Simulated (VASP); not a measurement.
# LiF (Fm-3m) in VASP: further runs

The runs below take LiF through single point, with r2SCAN.

Everything below comes from runs of VASP 6.6.1. Logs are shortened: lines on timing, memory, paths and dates and some standing lists are left out, and cuts for length are marked.

## Step 1: The cell of the first run

The structure is cubic, space group Fm-3m (No. 225). Conventional cell: a = 4.010 Å, b = 4.010 Å, c = 4.010 Å, α = 90.00°, β = 90.00°, γ = 90.00°. Li (site symmetry m-3m) has 6 F at 2.00 Å within 2.7 Å. Within 2.7 Å of F (site symmetry m-3m) lie 6 Li at 2.00 Å.

## Step 2: Single point, r2SCAN

POSCAR

```
LiF
1.0
    0.0000000000      2.0048727432      2.0048727432
    2.0048727432      0.0000000000      2.0048727432
    2.0048727432      2.0048727432      0.0000000000
Li F
1 1
Direct
    0.0000000000      0.0000000000      0.0000000000
    0.5000000000      0.5000000000      0.5000000000
```

INCAR.step1

```
PREC = Accurate
ENCUT = 830
ISMEAR = 0
SIGMA = 0.01
LREAL = False
LASPH = True
NELM = 120
NBANDS = 12
GGA = PE
ALGO = Normal
EDIFF = 1E-5
LWAVE = True
LCHARG = False
GGA_COMPAT = False
```

INCAR.step2

```
PREC = Accurate
ENCUT = 830
EDIFF = 1E-6
ISMEAR = 0
SIGMA = 0.01
LREAL = False
LASPH = True
NELM = 120
ALGO = Normal
ISIF = 2
LWAVE = False
LCHARG = False
METAGGA = R2SCAN
LMIXTAU = True
NBANDS = 12
ISTART = 1
GGA_COMPAT = False
```

KPOINTS

```
regular mesh
0
Gamma
  10 10 10
```

Potentials or basis: VASP PAW PBE potentials, release 64 (Li_sv, F).

On the command line:

```
$ cat potpaw_PBE.64/Li_sv/POTCAR potpaw_PBE.64/F/POTCAR > POTCAR
$ cp INCAR.step1 INCAR
$ mpirun -np 1 vasp_std > vasp.out
$ cp INCAR.step2 INCAR
$ mpirun -np 1 vasp_std > vasp.out
```

OUTCAR:

```text
PREC = Accurate
   ENCUT = 830
   EDIFF = 1E-6
   ISMEAR = 0
   LREAL = False
   LASPH = True
   NELM = 120
   ISIF = 2
   METAGGA = R2SCAN
   ISTART = 1

 ion  position               nearest neighbor table
   1  0.000  0.000  0.000-   2 2.00   2 2.00   2 2.00   2 2.00   2 2.00   2 2.00
   2  0.500  0.500  0.500-   1 2.00   1 2.00   1 2.00   1 2.00   1 2.00   1 2.00

  LATTYP: Found a face centered cubic cell.
 ALAT       =     4.0097454864

  Lattice vectors:

 A1 = (   0.0000000000,   2.0048727432,   2.0048727432)
 A2 = (   2.0048727432,   0.0000000000,   2.0048727432)
 A3 = (   2.0048727432,   2.0048727432,   0.0000000000)

Analysis of symmetry for initial positions (statically):
=====================================================================
 Subroutine PRICEL returns:
 Original cell was already a primitive cell.

 Routine SETGRP: Setting up the symmetry group for a
 face centered cubic supercell.

 Subroutine GETGRP returns: Found 48 space group operations
 (whereof 48 operations were pure point group operations)
 out of a pool of 48 trial point group operations.

The static configuration has the point symmetry O_h .

Analysis of symmetry for dynamics (positions and initial velocities):
=====================================================================
 Subroutine PRICEL returns:
 Original cell was already a primitive cell.

 Routine SETGRP: Setting up the symmetry group for a
 face centered cubic supercell.

 Subroutine GETGRP returns: Found 48 space group operations
 (whereof 48 operations were pure point group operations)
 out of a pool of 48 trial point group operations.

The dynamic configuration has the point symmetry O_h .

 Subroutine INISYM returns: Found 48 space group operations
 (whereof 48 operations are pure point group operations),
 and found     1 'primitive' translations

----------------------------------------------------------------------------------------

                                     Primitive cell

  volume of cell :      16.1172

  direct lattice vectors                    reciprocal lattice vectors
     0.000000000  2.004872743  2.004872743    -0.249392387  0.249392387  0.249392387
     2.004872743  0.000000000  2.004872743     0.249392387 -0.249392387  0.249392387
     2.004872743  2.004872743  0.000000000     0.249392387  0.249392387 -0.249392387

  length of vectors
     2.835318224  2.835318224  2.835318224     0.431960286  0.431960286  0.431960286

  position of ions in fractional coordinates (direct lattice)
     0.000000000  0.000000000  0.000000000
     0.500000000  0.500000000  0.500000000

  ion indices of the primitive-cell ions
   primitive index   ion index
                 1           1
                 2           2

----------------------------------------------------------------------------------------

 KPOINTS: regular mesh

Automatic generation of k-mesh.
 Grid dimensions read from file:
 generate k-points for:   10   10   10

 Generating k-lattice:

  Cartesian coordinates                     Fractional coordinates (reciprocal lattice)
    -0.024939239  0.024939239  0.024939239     0.100000000  0.000000000  0.000000000
     0.024939239 -0.024939239  0.024939239     0.000000000  0.100000000  0.000000000
     0.024939239  0.024939239 -0.024939239     0.000000000  0.000000000  0.100000000

  Length of vectors
     0.043196029  0.043196029  0.043196029

  Shift w.r.t. Gamma in fractional coordinates (k-lattice)
     0.000000000  0.000000000  0.000000000

 Subroutine IBZKPT returns following result:
 ===========================================

 Found     47 irreducible k-points:

 Following reciprocal coordinates:
            Coordinates               Weight
  0.000000  0.000000  0.000000      1.000000
  0.100000  0.000000  0.000000      8.000000
  0.200000  0.000000  0.000000      8.000000
  0.300000  0.000000  0.000000      8.000000
  0.400000  0.000000  0.000000      8.000000
  0.500000  0.000000  0.000000      4.000000
[... 16 lines left out ...]
  0.300000  0.300000  0.000000      6.000000
  0.400000  0.300000  0.000000     24.000000
 [... further k-points ...]
   k-points           NKPTS =     47   k-points in BZ     NKDIM =     47   number of bands    NBANDS=     12
   number of dos      NEDOS =    301   number of ions     NIONS =      2
   total plane-waves  NPLWV =  21952
   dimension x,y,z NGX =    28 NGY =   28 NGZ =   28
   dimension x,y,z NGXF=    56 NGYF=   56 NGZF=   56
   ions per type =               1   1
   NGX,Y,Z   is equivalent  to a cutoff of  16.42, 16.42, 16.42 a.u.
   NGXF,Y,Z  is equivalent  to a cutoff of  32.84, 32.84, 32.84 a.u.
 SYSTEM =  unknown system
   PREC   = accura    normal or accurate (medium, high low for compatibility)
   ISTART =      1    job   : 0-new  1-cont  2-samecut
   ICHARG =      0    charge: 1-file 2-atom 10-const
   ISPIN  =      1    spin polarized calculation?
   LNONCOLLINEAR =      F non collinear calculations
   LSORBIT =      F    spin-orbit coupling
   LASPH  =      T    aspherical Exc in radial PAW
   ENCUT  =  830.0 eV  61.00 Ry    7.81 a.u.   6.66  6.66  6.66*2*pi/ulx,y,z
   NELM   =    120;   NELMIN=  2; NELMDL=  0     # of ELM steps
   EDIFF  = 0.1E-05   stopping-criterion for ELM
   LREAL  =      F    real-space projection
   EDIFFG = 0.1E-04   stopping-criterion for IOM
   NSW    =      0    number of steps for IOM
   IBRION =     -1    ionic relax: 0-MD 1-quasi-New 2-CG
   NFREE  =      0    steps in history (QN), initial steepest desc. (CG)
   ISIF   =      2    stress and relaxation
   ISYM   =      2    0-nonsym 1-usesym 2-fastsym
   POTIM  = 0.5000    time-step for ionic-motion
   TEBEG  =    0.0;   TEEND  =   0.0 temperature during run
   PSTRESS=    0.0 pullay stress
   NELECT =      10.0000    total number of electrons
   NUPDOWN=      -1.0000    fix difference up-down
   EMIN   =  10.00;   EMAX   =-10.00  energy-range for DOS
   EFERMI =   0.00;   METHOD = LEGACY
   ISMEAR =     0;   SIGMA  =   0.01  broadening in eV -4-tet -1-fermi 0-gaus
   EFERMI_NEDOS =   21; number of points for ismear=-14 and -15
   IALGO  =     38    algorithm
   IMIX   =      4    mixing-type and parameters
     AMIX     =   0.40;   BMIX     =  1.00
     AMIX_MAG =   1.60;   BMIX_MAG =  1.00
  volume/ion in A,a.u.               =       8.06        54.38
  Fermi-wavevector in a.u.,A,eV,Ry     =   1.396298  2.638620 26.526561  1.949647
  Thomas-Fermi vector in A             =   2.519666
   LORBIT       =      0    0 simple, 1 ext, 2 COOP (PROOUT), +10 PAW based schemes
   METAGGA = R2SCAN    functional components
   LHFCALC =     F    Hartree Fock is set to
   AEXX    =    0.0000 exact exchange contribution
   IVDW    =     0    specifies the selected vdW correction
   LEPSILON=     F    determine dielectric tensor
   LRPA    =     F    only Hartree local field effects (RPA)
 non-spin polarized calculation
 Gauss-broadening in eV      SIGMA  =   0.01
  energy-cutoff  :      830.00
  volume of cell :       16.12
 maximum number of plane-waves:       895
   NGX = 13   NGY = 13   NGZ = 13

 number of electron      10.0000004 magnetization

 Free energy of the ion-electron system (eV)
  ---------------------------------------------------
  ext. energy  EPLUGINS =         0.00000000
  ---------------------------------------------------
  free energy    TOTEN  =       -11.90639316 eV

  energy without entropy =      -11.90639316  energy(sigma->0) =      -11.90639316

 E-fermi :  -1.3365     XC(G=0): -10.6168

 val. band max:       -1.5719170488   @ k =   0.0000   0.0000   0.0000
 cond. band min:       8.8171379748   @ k =   0.0000   0.0000   0.0000
 fundamental gap:     10.3890550236
 Fermi energy:        -1.3365349948

 k-point     1 :       0.0000    0.0000    0.0000
  band No.  band energies     occupation
      1     -43.5829      2.00000
      2     -22.7034      2.00000
      3      -1.5719      2.00000
      4      -1.5719      2.00000
      5      -1.5719      2.00000
      6       8.8171      0.00000
      7      24.0615      0.00000
      8      24.0615      0.00000
      9      24.0615      0.00000
     10      24.6615      0.00000
     11      24.6615      0.00000
     12      24.6615      0.00000

 k-point     2 :       0.1000    0.0000    0.0000
  band No.  band energies     occupation
      1     -43.5772      2.00000
      2     -22.6653      2.00000
      3      -1.8560      2.00000
      4      -1.5966      2.00000
      5      -1.5966      2.00000
      6       9.1005      0.00000
      7      21.2082      0.00000
      8      22.9687      0.00000
      9      22.9687      0.00000
     10      25.4306      0.00000
     11      25.4306      0.00000
     12      25.8059      0.00000

 k-point     3 :       0.2000    0.0000    0.0000
  band No.  band energies     occupation
      1     -43.5621      2.00000
      2     -22.5634      2.00000
      3      -2.5444      2.00000
      4      -1.6602      2.00000
      5      -1.6602      2.00000
      6       9.7274      0.00000
      7      18.6641      0.00000
      8      21.4246      0.00000
      9      21.4246      0.00000
     10      26.6928      0.00000
     11      26.6928      0.00000
     12      26.8209      0.00000
[... 286 lines left out ...]
 k-point    23 :       0.3000    0.3000    0.0000
  band No.  band energies     occupation
      1     -43.5325      2.00000
      2     -22.2911      2.00000
      3      -3.4872      2.00000
      4      -2.2541      2.00000
      5      -2.2541      2.00000
      6      12.0022      0.00000
      7      17.4577      0.00000
      8      19.2710      0.00000
      9      20.6272      0.00000
     10      20.6272      0.00000
     11      34.6741      0.00000
     12      34.9920      0.00000

 k-point    24 :       0.4000    0.3000    0.0000
  band No.  band energies     occupation
      1     -43.5214      2.00000
      2     -22.1822      2.00000
      3      -3.9167      2.00000
      4      -2.4675      2.00000
      5      -2.3559      2.00000
      6      12.8369      0.00000
      7      16.3967      0.00000
      8      18.7554      0.00000
      9      20.3821      0.00000
     10      21.3912      0.00000
     11      34.3779      0.00000
     12      35.1001      0.00000

 [... further k-points ...]

------------------------ aborting loop because EDIFF is reached ----------------------------------------

  FORCE on cell =-STRESS in cart. coord.  units (eV):
  Direction    XX          YY          ZZ          XY          YZ          ZX
  --------------------------------------------------------------------------------------
  -------------------------------------------------------------------------------------
  Total       -0.1454978     -0.1454978     -0.1454978      0.0000000     -0.0000000      0.0000000
  in kB      -14.4636031    -14.4636031    -14.4636031      0.0000000     -0.0000000      0.0000000
  external PRESSURE =     -14.4636031 kB  Pullay stress =       0.0000000 kB

 VOLUME and BASIS-vectors are now :
 -----------------------------------------------------------------------------
  energy-cutoff  :      830.00
  volume of cell :       16.12
      direct lattice vectors                 reciprocal lattice vectors
     0.000000000  2.004872743  2.004872743    -0.249392387  0.249392387  0.249392387
     2.004872743  0.000000000  2.004872743     0.249392387 -0.249392387  0.249392387
     2.004872743  2.004872743  0.000000000     0.249392387  0.249392387 -0.249392387

 POSITION                                       TOTAL-FORCE (eV/Angst)
 -----------------------------------------------------------------------------------
      0.00000      0.00000      0.00000         0.000000     -0.000000     -0.000000
      2.00487      2.00487      2.00487        -0.000000      0.000000      0.000000
 -----------------------------------------------------------------------------------
    total drift:                                0.000000      0.000000      0.000000

  FREE ENERGIE OF THE ION-ELECTRON SYSTEM (eV)
  ---------------------------------------------------
  free  energy   TOTEN  =       -11.9063931629 eV

  energy  without entropy=      -11.9063931629  energy(sigma->0) =      -11.90639316
```

It took 99 s on 1 thread of Intel Xeon 8481C, shared host; peak memory 0.16 GiB.

Results:

* Free energy: -11.9064 eV
* Pressure: -1.4 GPa
* Band gap on the k mesh: 10.39 eV

Caveat: the PAW data sets were made with another functional, which shifts forces and pressure a little. r2SCAN opens gaps a little over a GGA but as a rule still falls short of measured ones.

## Step 3: Single point, r2SCAN

This run uses another cell than the first one, of 7.82 Å³/atom.

POSCAR

```
LiF
1.0
    0.0000000000      1.9849237606      1.9849237606
    1.9849237606      0.0000000000      1.9849237606
    1.9849237606      1.9849237606      0.0000000000
Li F
1 1
Direct
    0.0000000000      0.0000000000      0.0000000000
    0.5000000000      0.5000000000      0.5000000000
```

INCAR.step1

```
ALGO = Normal
EDIFF = 1E-5
ENCUT = 830
GGA = PE
GGA_COMPAT = F
ISMEAR = 0
LASPH = T
LCHARG = F
LREAL = F
LWAVE = T
NBANDS = 12
NELM = 120
PREC = Accurate
SIGMA = 0.01
```

INCAR.step2

```
ALGO = Normal
EDIFF = 1E-6
ENCUT = 830
GGA_COMPAT = F
ISIF = 2
ISMEAR = 0
ISTART = 1
LASPH = T
LCHARG = F
LMIXTAU = T
LREAL = F
LWAVE = F
METAGGA = R2SCAN
NBANDS = 12
NELM = 120
PREC = Accurate
SIGMA = 0.01
```

KPOINTS

```
k-points
0
Gamma
  10 10 10
```

Potentials or basis: VASP PAW PBE potentials, release 64 (Li_sv, F).

On the command line:

```
$ cat potpaw_PBE.64/Li_sv/POTCAR potpaw_PBE.64/F/POTCAR > POTCAR
$ cp INCAR.step1 INCAR
$ mpirun -np 1 vasp_std > vasp.out
$ cp INCAR.step2 INCAR
$ mpirun -np 1 vasp_std > vasp.out
```

Run time: 2.1 min. Hardware: 1 thread of Intel Xeon 8481C, shared host; peak memory 0.16 GiB.

The run converged. Its results:

- Free energy: -11.9071 eV
- Pressure: 0.7 GPa
- Band gap on the k mesh: 10.70 eV

Levels at points of the mesh, in eV from the valence-band top:
```tsv
k point	band 3	band 4	band 5	band 6	band 7	band 8
(0.00, 0.00, 0.00)	0.00	0.00	0.00	10.70	25.94	25.94
(0.50, 0.00, 0.00)	-2.62	-0.26	-0.26	12.09	18.69	20.80
(0.50, 0.50, 0.00)	-3.19	-1.07	-1.07	16.50	17.68	19.69
```

Caveat: the PAW data sets were made with another functional, which shifts forces and pressure a little.

[end of part 1 of 2]
